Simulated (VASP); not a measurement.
# SnC2 in VASP: notebook, part 2 of 2

VASP 6.6.1.

### Step 4. Single point, PBE

The input, INCAR:

```
PREC = Accurate ; ENCUT = 600
EDIFF = 1E-6 ; ISMEAR = 0
SIGMA = 0.2 ; LREAL = F
LASPH = T ; NELM = 120
ALGO = Normal ; ISIF = 2
LWAVE = F ; LCHARG = F
GGA = PE ; NBANDS = 31
GGA_COMPAT = F
```

The input, KPOINTS:

```
Automatic mesh
0
Gamma
  5 5 2
```

The input, POSCAR:

```
SnC2
1.0
    4.0056029536      0.0000000029      0.0000000000
   -2.0028014793      3.4689539139      0.0000000000
    0.0000000000      0.0000000000      8.2720692332
Sn C
2 4
Direct
    0.0000000000      0.0000000000      0.0000000000
    0.0000000000      0.0000000000      0.5000000000
    0.3333333333      0.6666666667      0.0136056153
    0.6666666667      0.3333333333      0.5136056153
    0.6666666667      0.3333333333      0.9863943847
    0.3333333333      0.6666666667      0.4863943847
```

Potentials or basis: VASP PAW PBE potentials, release 64 (Sn_d, C).

Run with:

```console
$ cat potpaw_PBE.64/Sn_d/POTCAR potpaw_PBE.64/C/POTCAR > POTCAR
$ mpirun -np 1 vasp_std > vasp.out
```

OUTCAR:

```text
PREC = Accurate
   ENCUT = 600
   EDIFF = 1E-6
   ISMEAR = 0
   LREAL = F
   LASPH = T
   NELM = 120
   ISIF = 2
   GGA = PE

 ion  position               nearest neighbor table
   1  0.000  0.000  0.000-   3 2.32   5 2.32   5 2.32   3 2.32   5 2.32   3 2.32
   2  0.000  0.000  0.500-   4 2.32   6 2.32   4 2.32   6 2.32   4 2.32   6 2.32
   3  0.333  0.667  0.014-   1 2.32   1 2.32   1 2.32
   4  0.667  0.333  0.514-   2 2.32   2 2.32   2 2.32
   5  0.667  0.333  0.986-   1 2.32   1 2.32   1 2.32
   6  0.333  0.667  0.486-   2 2.32   2 2.32   2 2.32

  LATTYP: Found a hexagonal cell.
 ALAT       =     4.0056029536
 C/A-ratio  =     2.0651246090

  Lattice vectors:

 A1 = (   4.0056029536,   0.0000000029,   0.0000000000)
 A2 = (  -2.0028014793,   3.4689539139,   0.0000000000)
 A3 = (   0.0000000000,   0.0000000000,   8.2720692332)

Analysis of symmetry for initial positions (statically):
=====================================================================
 Subroutine PRICEL returns:
 Original cell was already a primitive cell.

[... 167 lines left out ...]
 cond. band min:       4.0089813221   @ k =   0.0000   0.0000   0.0000
 fundamental gap:      0.2912368164
 Fermi energy:         3.8980659207

 k-point     1 :       0.0000    0.0000    0.0000
  band No.  band energies     occupation
      1     -17.7065      2.00000
      2     -17.6930      2.00000
      3     -17.5267      2.00000
      4     -17.5267      2.00000
      5     -17.5244      2.00000
      6     -17.5244      2.00000
[... 329 lines left out ...]
     30       7.5334      0.00000
     31      11.3101      0.00000

------------------------ aborting loop because EDIFF is reached ----------------------------------------

  FORCE on cell =-STRESS in cart. coord.  units (eV):
  Direction    XX          YY          ZZ          XY          YZ          ZX
  --------------------------------------------------------------------------------------
  -------------------------------------------------------------------------------------
  Total        0.2662034      0.2662034      0.2157000      0.0000000     -0.0000000      0.0000000
  in kB        3.7105952      3.7105952      3.0066313      0.0000000     -0.0000000      0.0000000
  external PRESSURE =       3.4759406 kB  Pullay stress =       0.0000000 kB

 VOLUME and BASIS-vectors are now :
 -----------------------------------------------------------------------------
  energy-cutoff  :      600.00
  volume of cell :      114.94
      direct lattice vectors                 reciprocal lattice vectors
     4.005602954  0.000000003  0.000000000     0.249650305  0.144135671  0.000000000
    -2.002801479  3.468953914  0.000000000    -0.000000000  0.288271342  0.000000000
     0.000000000  0.000000000  8.272069233     0.000000000  0.000000000  0.120888737

 POSITION                                       TOTAL-FORCE (eV/Angst)
 -----------------------------------------------------------------------------------
      0.00000      0.00000      0.00000        -0.000000      0.000000      0.000000
      0.00000      0.00000      4.13603        -0.000000      0.000000      0.000000
     -0.00000      2.31264      0.11255        -0.000000      0.000000      0.076211
      2.00280      1.15632      4.24858         0.000000      0.000000      0.076211
      2.00280      1.15632      8.15952         0.000000      0.000000     -0.076211
     -0.00000      2.31264      4.02349         0.000000     -0.000000     -0.076211
 -----------------------------------------------------------------------------------
    total drift:                                0.000000      0.000000      0.000000

  FREE ENERGIE OF THE ION-ELECTRON SYSTEM (eV)
  ---------------------------------------------------
  free  energy   TOTEN  =       -26.5002080052 eV

  energy  without entropy=      -26.4734216366  energy(sigma->0) =      -26.48681482
```

stdout:

```text
POSCAR found type information on POSCAR SnC
 POSCAR found :  2 types and       6 ions
 scaLAPACK will be used
 LDA part: xc-table for (Slater+PW92), standard interpolation
 POSCAR, INCAR and KPOINTS ok, starting setup
 FFT: planning ... GRIDC
 FFT: planning ... GRID_SOFT
 FFT: planning ... GRID
 WAVECAR not read
 entering main loop
```

Wall time 37 s (1 thread of Intel Xeon 8481C, shared host); peak memory 0.25 GiB.

Results:

```
Free energy            : -26.5002 eV
Pressure               : 0.3 GPa
Largest force          : 0.076 eV/Å
Band gap on the k mesh : zero (bands 22 and 23 overlap by 1.84 eV)
```

Forces in eV/Å, atoms in the order of the input:
```
Sn   0.000  0.000  0.000
Sn   0.000  0.000  0.000
C    0.000  0.000  0.076
C    0.000  0.000  0.076
C    0.000  0.000 -0.076
C    0.000  0.000 -0.076
```

Caveat: the k points lie up to 0.38 Å⁻¹ apart, too coarse for converged energies and pressures of a metal; spin-orbit coupling is left out, which moves the levels of the heavy elements.

### Step 5. Single point, PBE

This run uses another cell than the first one, of 25.23 Å³/atom.

The input, INCAR:

```
  ALGO = Normal
  EDIFF = 1E-6
  ENCUT = 600
  GGA = PE
  GGA_COMPAT = False
  ISIF = 2
  ISMEAR = 0
  LASPH = True
  LCHARG = True
  LELF = True
  LREAL = False
  LVHAR = True
  LWAVE = False
  NBANDS = 18
  NELM = 120
  PREC = Accurate
  SIGMA = 0.2
```

The input, KPOINTS:

```
k-points
0
Gamma
  7 7 3
```

The input, POSCAR:

```
SnC2
1.0
    4.0083105855      0.0000000000      0.0000000000
   -2.0041552928      3.4712987933      0.0000000000
    0.0000000000      0.0000000000      5.4389907975
Sn C
1 2
Direct
    0.0000000000      0.0000000000      0.0000000000
    0.3333333333      0.6666666667      0.0000000000
    0.6666666667      0.3333333333      0.0000000000
```

Run with:

```console
$ cat potpaw_PBE.64/Sn_d/POTCAR potpaw_PBE.64/C/POTCAR > POTCAR
$ mpirun -np 1 vasp_std > vasp.out
```

It took 15 s on 1 thread of Intel Xeon 8481C, shared host; peak memory 0.22 GiB.

Results (log left out):

```
Free energy            : -13.0033 eV
Pressure               : 0.3 GPa
Band gap on the k mesh : zero (bands 11 and 12 overlap by 1.52 eV)
```

Stress tensor (GPa, compression positive):
```
 0.43  0.00  0.00
 0.00  0.43  0.00
 0.00  0.00 -0.06
```

Levels at points of the mesh, in eV from the Fermi level:
| k point | band 8 | band 9 | band 10 | band 11 | band 12 | band 13 | band 14 | band 15 |
| --- | --- | --- | --- | --- | --- | --- | --- | --- |
| (0.00, 0.00, 0.00) | -3.56 | -2.61 | -2.61 | -1.49 | -1.49 | -0.46 | 1.94 | 3.62 |

Caveat: the k points lie up to 0.39 Å⁻¹ apart, too coarse for converged energies and pressures of a metal; spin-orbit coupling is left out, which moves the levels of the heavy elements.

### Step 6. Overview

| task | cell | k mesh | gap on the mesh (eV) | pressure (GPa) | largest force (eV/Å) |
| --- | --- | --- | --- | --- | --- |
| single point | a = 3.349, b = 3.349, c = 5.421 Å, angles 90.0, 90.0, 120.0°, 3 atoms, atomic positions A | 6 × 6 × 4 | none | -0.4 | 0.12 |
| relaxation of cell and atoms | relaxed from a = 3.620, b = 3.620, c = 5.593 Å, angles 90.0, 90.0, 120.0°, 3 atoms, atomic positions B | 6 × 6 × 4 | none | 0.0 | 0.01 |
| single point | a = 4.006, b = 4.006, c = 8.272 Å, angles 90.0, 90.0, 120.0°, 6 atoms, atomic positions C | 5 × 5 × 2 | none | 0.3 | 0.08 |
| single point | a = 4.008, b = 4.008, c = 5.439 Å, angles 90.0, 90.0, 120.0°, 3 atoms, atomic positions D | 7 × 7 × 3 | none | 0.3 | - |

Alike in all rows: level PBE; potentials or basis VASP PAW PBE potentials, release 64 (Sn_d, C); no spin polarisation; cutoff (eV) 600; smearing gaussian 0.2 eV.

Caveats: some runs use coarse meshes; spin-orbit coupling is left out, which moves the levels of the heavy elements; the volume moved by over 15 % at a fixed basis, so the end points are rough (at least some runs).

Absolute energies hang on the potentials; compare differences alone.

The gap in the log of VASP goes by the Fermi energy; the results here count the filled bands.